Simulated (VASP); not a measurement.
# InGaP2 (R3m) in VASP: single point with LDA

Aim: the single point of InGaP2 with LDA.

All numbers are computed with VASP 6.6.1; they aren't measurements. Logs are shortened: lines on timing, memory, paths and dates and some standing lists are left out, and cuts for length are marked.

### 1 The cell of the first run

It takes space group R3m (No. 160, trigonal). Conventional cell: a = 4.055 Å, b = 4.055 Å, c = 19.903 Å, α = 90.00°, β = 90.00°, γ = 120.00°. In (site symmetry 3m) has 4 P at 2.52 to 2.58 Å within 3.3 Å. Ga (site symmetry 3m) has 4 P at 2.38 to 2.45 Å within 3.1 Å. Within 3.1 Å of P (site symmetry 3m) lie 1 Ga at 2.38 Å and 3 In at 2.52 Å. P (site symmetry 3m) has 3 Ga at 2.45 Å and 1 In at 2.58 Å within 3.2 Å.

### 2 Single point, LDA

Contents of INCAR:

```
PREC     = Accurate       # precision mode
ENCUT    = 500            # plane-wave cutoff, eV
EDIFF    = 1E-6           # SCF threshold, eV
ISMEAR   = 0              # smearing method
SIGMA    = 0.01           # smearing width, eV
LREAL    = F              # projectors in reciprocal space
LASPH    = T              # aspherical terms in the spheres
NELM     = 120            # most SCF steps
ALGO     = Normal         # electronic algorithm
ISIF     = 2              # what is computed and relaxed
LWAVE    = F              # write WAVECAR
LCHARG   = T              # write CHGCAR
LELF     = T              # ELF
LVHAR    = T            
NBANDS   = 26             # bands
GGA_COMPAT= F
```

Contents of KPOINTS:

```
Automatic mesh
0
Gamma
  3 3 3
```

Contents of POSCAR:

```
InGaP2
1.0
    7.0352550000      0.0000000000      0.0000000000
    5.8667871192      3.8827338067      0.0000000000
    5.8667871192      1.7655478469      3.4581010127
In Ga P
1 1 2
Direct
    0.5002470000      0.5002470000      0.5002470000
    0.0002190000      0.0002190000      0.0002190000
    0.1195750000      0.1195750000      0.1195750000
    0.6299580000      0.6299580000      0.6299580000
```

Potentials or basis: VASP PAW LDA potentials, release 64 (In_d, Ga_d, P).

On the command line:

```console
> cat potpaw_LDA.64/In_d/POTCAR potpaw_LDA.64/Ga_d/POTCAR potpaw_LDA.64/P/POTCAR > POTCAR
> mpirun -np 1 vasp_std > vasp.out
```

OUTCAR:

```text
PREC = Accurate
   ENCUT = 500
   EDIFF = 1E-6
   ISMEAR = 0
   LREAL = F
   LASPH = T
   NELM = 120
   ISIF = 2

 ion  position               nearest neighbor table
   1  0.500  0.500  0.500-   3 2.52   3 2.52   3 2.52   4 2.58
   2  0.000  0.000  0.000-   3 2.38   4 2.45   4 2.45   4 2.45
   3  0.120  0.120  0.120-   2 2.38   1 2.52   1 2.52   1 2.52
   4  0.630  0.630  0.630-   2 2.45   2 2.45   2 2.45   1 2.58

  LATTYP: Found a trigonal (rhomboedric) cell.
 ALAT       =     7.0352550000
 COS(alpha) =     0.8339125048

  Lattice vectors:

 A1 = (   7.0352550000,   0.0000000000,   0.0000000000)
 A2 = (   5.8667871192,   3.8827338067,   0.0000000000)
 A3 = (   5.8667871192,   1.7655478469,   3.4581010127)

Analysis of symmetry for initial positions (statically):
=====================================================================
 Subroutine PRICEL returns:
 Original cell was already a primitive cell.

 Routine SETGRP: Setting up the symmetry group for a
 trigonal (rhombohedral) supercell.

 Subroutine GETGRP returns: Found  6 space group operations
 (whereof  6 operations were pure point group operations)
 out of a pool of 12 trial point group operations.

The static configuration has the point symmetry C_3v.

Analysis of symmetry for dynamics (positions and initial velocities):
=====================================================================
 Subroutine PRICEL returns:
 Original cell was already a primitive cell.

 Routine SETGRP: Setting up the symmetry group for a
 trigonal (rhombohedral) supercell.

 Subroutine GETGRP returns: Found  6 space group operations
 (whereof  6 operations were pure point group operations)
 out of a pool of 12 trial point group operations.

The dynamic configuration has the point symmetry C_3v.

 Subroutine INISYM returns: Found  6 space group operations
 (whereof  6 operations are pure point group operations),
 and found     1 'primitive' translations

----------------------------------------------------------------------------------------

                                     Primitive cell

  volume of cell :      94.4616

  direct lattice vectors                    reciprocal lattice vectors
     7.035255000  0.000000000  0.000000000     0.142141259 -0.214774575 -0.131493474
     5.866787119  3.882733807  0.000000000     0.000000000  0.257550491 -0.131493474
     5.866787119  1.765547847  3.458101013     0.000000000  0.000000000  0.289176053

  length of vectors
     7.035255000  7.035255000  7.035255000     0.289176053  0.289176053  0.289176053

  position of ions in fractional coordinates (direct lattice)
     0.500247000  0.500247000  0.500247000
     0.000219000  0.000219000  0.000219000
     0.119575000  0.119575000  0.119575000
     0.629958000  0.629958000  0.629958000

  ion indices of the primitive-cell ions
   primitive index   ion index
                 1           1
                 2           2
                 3           3
                 4           4

----------------------------------------------------------------------------------------

 KPOINTS: Automatic mesh

Automatic generation of k-mesh.
 Grid dimensions read from file:
 generate k-points for:    3    3    3

 Generating k-lattice:

  Cartesian coordinates                     Fractional coordinates (reciprocal lattice)
     0.047380420 -0.071591525 -0.043831158     0.333333333  0.000000000  0.000000000
     0.000000000  0.085850164 -0.043831158     0.000000000  0.333333333 -0.000000000
     0.000000000  0.000000000  0.096392018     0.000000000  0.000000000  0.333333333

  Length of vectors
     0.096392018  0.096392018  0.096392018

  Shift w.r.t. Gamma in fractional coordinates (k-lattice)
     0.000000000  0.000000000  0.000000000

 Subroutine IBZKPT returns following result:
 ===========================================

 Found      6 irreducible k-points:

 Following reciprocal coordinates:
            Coordinates               Weight
  0.000000  0.000000  0.000000      1.000000
  0.333333  0.000000 -0.000000      6.000000
  0.333333  0.333333 -0.000000      6.000000
 -0.333333  0.333333  0.000000      6.000000
  0.333333  0.333333  0.333333      2.000000
 -0.333333  0.333333  0.333333      6.000000
   k-points           NKPTS =      6   k-points in BZ     NKDIM =      6   number of bands    NBANDS=     26
   number of dos      NEDOS =    301   number of ions     NIONS =      4
   total plane-waves  NPLWV = 157464
   dimension x,y,z NGX =    54 NGY =   54 NGZ =   54
   dimension x,y,z NGXF=   108 NGYF=  108 NGZF=  108
   ions per type =               1   1   2
   NGX,Y,Z   is equivalent  to a cutoff of  12.76, 12.76, 12.76 a.u.
   NGXF,Y,Z  is equivalent  to a cutoff of  25.52, 25.52, 25.52 a.u.
 SYSTEM =  unknown system
   PREC   = accura    normal or accurate (medium, high low for compatibility)
   ISTART =      0    job   : 0-new  1-cont  2-samecut
   ICHARG =      2    charge: 1-file 2-atom 10-const
   ISPIN  =      1    spin polarized calculation?
   LNONCOLLINEAR =      F non collinear calculations
   LSORBIT =      F    spin-orbit coupling
   LASPH  =      T    aspherical Exc in radial PAW
   ENCUT  =  500.0 eV  36.75 Ry    6.06 a.u.  12.83 12.83 12.83*2*pi/ulx,y,z
   NELM   =    120;   NELMIN=  2; NELMDL= -5     # of ELM steps
   EDIFF  = 0.1E-05   stopping-criterion for ELM
   LREAL  =      F    real-space projection
   EDIFFG = 0.1E-04   stopping-criterion for IOM
   NSW    =      0    number of steps for IOM
   IBRION =     -1    ionic relax: 0-MD 1-quasi-New 2-CG
   NFREE  =      0    steps in history (QN), initial steepest desc. (CG)
   ISIF   =      2    stress and relaxation
   ISYM   =      2    0-nonsym 1-usesym 2-fastsym
   POTIM  = 0.5000    time-step for ionic-motion
   TEBEG  =    0.0;   TEEND  =   0.0 temperature during run
   PSTRESS=    0.0 pullay stress
   NELECT =      36.0000    total number of electrons
   NUPDOWN=      -1.0000    fix difference up-down
   EMIN   =  10.00;   EMAX   =-10.00  energy-range for DOS
   EFERMI =   0.00;   METHOD = LEGACY
   ISMEAR =     0;   SIGMA  =   0.01  broadening in eV -4-tet -1-fermi 0-gaus
   EFERMI_NEDOS =   21; number of points for ismear=-14 and -15
   IALGO  =     38    algorithm
   IMIX   =      4    mixing-type and parameters
     AMIX     =   0.40;   BMIX     =  1.00
     AMIX_MAG =   1.60;   BMIX_MAG =  1.00
  volume/ion in A,a.u.               =      23.62       159.36
  Fermi-wavevector in a.u.,A,eV,Ry     =   1.186927  2.242967 19.167824  1.408795
  Thomas-Fermi vector in A             =   2.323089
   LORBIT       =      0    0 simple, 1 ext, 2 COOP (PROOUT), +10 PAW based schemes
   GGA     = CA    functional components
   LHFCALC =     F    Hartree Fock is set to
   AEXX    =    0.0000 exact exchange contribution
   IVDW    =     0    specifies the selected vdW correction
   LEPSILON=     F    determine dielectric tensor
   LRPA    =     F    only Hartree local field effects (RPA)
 non-spin polarized calculation
 Gauss-broadening in eV      SIGMA  =   0.01
  energy-cutoff  :      500.00
  volume of cell :       94.46
 maximum number of plane-waves:      2437
 NGX is ok and might be reduce to    54
   NGX = 25   NGY = 25   NGZ = 25

 number of electron      35.9999996 magnetization

 Free energy of the ion-electron system (eV)
  ---------------------------------------------------
  ext. energy  EPLUGINS =         0.00000000
  ---------------------------------------------------
  free energy    TOTEN  =       -19.42729214 eV

  energy without entropy =      -19.42729214  energy(sigma->0) =      -19.42729214

 E-fermi :   4.5808     XC(G=0):  -9.6794

 val. band max:        4.5298772845   @ k =   0.0000   0.0000   0.0000
 cond. band min:       4.8871442196   @ k =   0.0000   0.0000   0.0000
 fundamental gap:      0.3572669350
 Fermi energy:         4.5807853335

 k-point     1 :       0.0000    0.0000    0.0000
  band No.  band energies     occupation
      1     -10.3758      2.00000
      2     -10.3121      2.00000
      3     -10.3121      2.00000
      4     -10.2612      2.00000
      5     -10.2612      2.00000
      6      -9.7627      2.00000
[... 18 lines left out ...]
     25       9.1782      0.00000
     26      11.7778      0.00000

 k-point     2 :       0.3333    0.0000   -0.0000
  band No.  band energies     occupation
      1     -10.3688      2.00000
      2     -10.3329      2.00000
      3     -10.2969      2.00000
      4     -10.2685      2.00000
      5     -10.2554      2.00000
      6      -9.8183      2.00000
[... 18 lines left out ...]
     25      11.2913      0.00000
     26      11.5621      0.00000

 k-point     3 :       0.3333    0.3333   -0.0000
  band No.  band energies     occupation
      1     -10.3703      2.00000
      2     -10.3337      2.00000
      3     -10.2975      2.00000
      4     -10.2688      2.00000
      5     -10.2556      2.00000
      6      -9.8165      2.00000
[... 18 lines left out ...]
     25      11.6780      0.00000
     26      12.2087      0.00000

 k-point     4 :      -0.3333    0.3333    0.0000
  band No.  band energies     occupation
      1     -10.3574      2.00000
      2     -10.3478      2.00000
      3     -10.2969      2.00000
      4     -10.2642      2.00000
      5     -10.2601      2.00000
      6      -9.8237      2.00000
[... 18 lines left out ...]
     25      11.5666      0.00000
     26      11.7603      0.00000

 k-point     5 :       0.3333    0.3333    0.3333
  band No.  band energies     occupation
      1     -10.3748      2.00000
      2     -10.3117      2.00000
      3     -10.3117      2.00000
      4     -10.2609      2.00000
      5     -10.2609      2.00000
      6      -9.7659      2.00000
[... 18 lines left out ...]
     25       9.3531      0.00000
     26      11.1443      0.00000

 k-point     6 :      -0.3333    0.3333    0.3333
  band No.  band energies     occupation
      1     -10.3701      2.00000
      2     -10.3334      2.00000
      3     -10.2969      2.00000
      4     -10.2689      2.00000
      5     -10.2555      2.00000
      6      -9.8189      2.00000
[... 18 lines left out ...]
     25      11.9534      0.00000
     26      11.9750      0.00000

------------------------ aborting loop because EDIFF is reached ----------------------------------------

  FORCE on cell =-STRESS in cart. coord.  units (eV):
  Direction    XX          YY          ZZ          XY          YZ          ZX
  --------------------------------------------------------------------------------------
  -------------------------------------------------------------------------------------
  Total       -3.2028418     -1.9143550     -1.8341393     -0.4263706     -0.0785575     -0.2610409
  in kB      -54.3238986    -32.4696734    -31.1091218     -7.2317384     -1.3324263     -4.4275557
  external PRESSURE =     -39.3008979 kB  Pullay stress =       0.0000000 kB

 VOLUME and BASIS-vectors are now :
 -----------------------------------------------------------------------------
  energy-cutoff  :      500.00
  volume of cell :       94.46
      direct lattice vectors                 reciprocal lattice vectors
     7.035255000  0.000000000  0.000000000     0.142141259 -0.214774575 -0.131493474
     5.866787119  3.882733807  0.000000000     0.000000000  0.257550491 -0.131493474
     5.866787119  1.765547847  3.458101013     0.000000000  0.000000000  0.289176053

 POSITION                                       TOTAL-FORCE (eV/Angst)
 -----------------------------------------------------------------------------------
      9.38905      2.82554      1.72990         0.045249      0.013617      0.008337
      0.00411      0.00124      0.00076         0.084483      0.025424      0.015566
      2.24428      0.67539      0.41350        -0.094312     -0.028382     -0.017377
     11.82357      3.55818      2.17846        -0.035420     -0.010659     -0.006526
 -----------------------------------------------------------------------------------
    total drift:                                0.000297      0.000089      0.000055

  FREE ENERGIE OF THE ION-ELECTRON SYSTEM (eV)
  ---------------------------------------------------
  free  energy   TOTEN  =       -19.4272921396 eV

  energy  without entropy=      -19.4272921396  energy(sigma->0) =      -19.42729214
```

Run time: 34 s. Hardware: 1 thread of Intel Xeon Platinum 8375C at 2.90GHz (Ice Lake), shared host; peak memory 0.28 GiB.

What came out:

```
Free energy            : -19.4273 eV
Pressure               : -3.9 GPa
Largest force          : 0.100 eV/Å
Band gap on the k mesh : 0.36 eV
```

Forces in eV/Å, atoms in the order of the input:
```
In   0.045  0.014  0.008
Ga   0.084  0.025  0.016
P   -0.094 -0.028 -0.017
P   -0.035 -0.011 -0.007
```

Caveat: the k points lie up to 0.61 Å⁻¹ apart; spin-orbit coupling is left out, which moves the levels of the heavy elements.
